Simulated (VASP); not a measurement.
Crystal: NiO.

```xyz
2
Lattice="0.0000 2.0893 2.0893 2.0893 0.0000 2.0893 2.0893 2.0893 0.0000" Properties=species:S:1:pos:R:3 pbc="T T T"
O     2.0893    2.0893    2.0893
Ni    0.0000    0.0000    0.0000
```

Base run:

* Program: VASP 6.6.1
* Functional: PBE
* Potentials or basis: VASP PAW PBE potentials, release 64 (O, Ni)
* Cutoff: 520 eV
* k mesh: 8 × 8 × 8
* Occupations: fermi-dirac, width 0.03 eV
* Spin: no spin polarisation

Its results: band gap on the k mesh zero (band 8 reaches 9.12 eV, above the bottom of band 9 at 6.31 eV); pressure -2.0 GPa.

Problem. The run is repeated on the same cell with these changes: k mesh from 8 × 8 × 8 to 4 × 4 × 4. What comes out?

Solution. Band gap on the k mesh zero (band 8 reaches 9.13 eV, above the bottom of band 9 at 6.32 eV); pressure 0.7 GPa.

Caveats: some runs use coarse meshes; the run has no spin polarisation; semilocal functionals often make such compounds metallic where correlation or magnetic order opens a gap, which also shifts bond lengths.

Timing: of two timed runs behind this (PBE single point; inputs of 2 atoms), the shorter needed 5.9 s of wall time and the longer 12 s, on one MPI rank of AMD EPYC 7R43 (Zen 3). Launch command: `mpirun -np 1 vasp_std > vasp.out`. The hosts were shared with other jobs, which can slow a run.
